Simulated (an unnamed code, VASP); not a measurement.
AlN: VASP beside the unnamed code

INCAR

```
PREC     = Accurate       # precision mode
ENCUT    = 520            # plane-wave cutoff, eV
EDIFF    = 1E-6           # SCF threshold, eV
ISMEAR   = 0              # smearing method
SIGMA    = 0.05           # smearing width, eV
LREAL    = False          # projectors in reciprocal space
LASPH    = True           # aspherical terms in the spheres
NELM     = 100            # most SCF steps
ALGO     = Normal         # electronic algorithm
ISIF     = 2              # what is computed and relaxed
LWAVE    = False          # write WAVECAR
LCHARG   = False          # write CHGCAR
GGA      = CA             # functional
NBANDS   = 26             # bands
```

The input KPOINTS:

```
regular mesh
0
Gamma
  8 6 4
```

POSCAR

```
AlN
1.0
   -1.6378403119      2.8368226349      0.0000000000
    0.0000000000      0.0000000000      4.1006264518
    4.9135209358      2.8368226349      0.0000000000
Al N
4 4
Direct
    0.4962873517      0.7500000000      0.0392466896
    1.0000000000      0.7500000000      0.6666666667
    0.0000000000      0.2500000000      0.3333333333
    0.5000000000      0.2500000000      0.8333333333
    0.5000000000      0.2500000000      0.1666666667
    1.0000000000      0.2500000000      0.6666666667
    0.0000000000      0.7500000000      0.3333333333
    0.5000000000      0.7500000000      0.8333333333
```

Input for the unnamed code:

```yaml
crystal:
  lattice:
    - [-1.6378403119, 2.8368226349, 0.0]
    - [0.0, 0.0, 4.1006264518]
    - [4.9135209358, 2.8368226349, 0.0]
  atoms:
    - { symbol: Al, position: [0.4962873517, 0.75, 0.0392466896] }
    - { symbol: Al, position: [1.0, 0.75, 0.6666666667] }
    - { symbol: Al, position: [0.0, 0.25, 0.3333333333] }
    - { symbol: Al, position: [0.5, 0.25, 0.8333333333] }
    - { symbol: "N", position: [0.5, 0.25, 0.1666666667] }
    - { symbol: "N", position: [1.0, 0.25, 0.6666666667] }
    - { symbol: "N", position: [0.0, 0.75, 0.3333333333] }
    - { symbol: "N", position: [0.5, 0.75, 0.8333333333] }
basis:
  ecutwfc: 420
kpoints:
  mp_grid: { grid: [8, 6, 4] }
hamiltonian:
  xc: lda
  pseudopotentials: { kind: paw, paw: { folder: soft_1 } }
scf:
  occupations: { method: gaussian, width: 0.05 }
output:
  forces: true
  stress: true
  eigenvalues: true
```

Alike in both runs: task single point; functional LDA; k mesh 8 × 6 × 4; occupations gaussian, width 0.05 eV; no spin polarisation.

```csv
,VASP,unnamed code
version,VASP 6.6.1,unnamed code
potentials or method,"VASP PAW LDA potentials, release 64 (Al, N), cutoff 520 eV","scalar-relativistic, plane waves, PAW"
valence electrons in the cell,32,32
```

VASP gave:

| Quantity | Value |
| --- | --- |
| gap on the k mesh at the Fermi level (eV) | 0.81 |
| least direct gap on the mesh (eV) | 0.87 |
| rms of the force components (eV/Å) | 20.137 |

What did the unnamed code give for the same quantities?

gap on the k mesh at the Fermi level (eV): 0.77; least direct gap on the mesh (eV): 0.83; rms of the force components (eV/Å): 21.832.

LDA's correlation is that of Perdew and Zunger in VASP and of Perdew and Wang (1992) in the unnamed code. Atom by atom the forces differ by 1.701 eV/Å (rms over components).

Time and hardware:

- unnamed code: 13 s of wall time on 2 threads of an Arm Neoverse N1, started by `dft run input.yaml --threads 2 --pin off --max-ram 4096MiB --backend cpu --events-out ev --progress --plain --runs-dir out`.

Each run was timed once on a shared host, so it is rough. A run may also have computed things that aren't shown. The unnamed code was a development build.
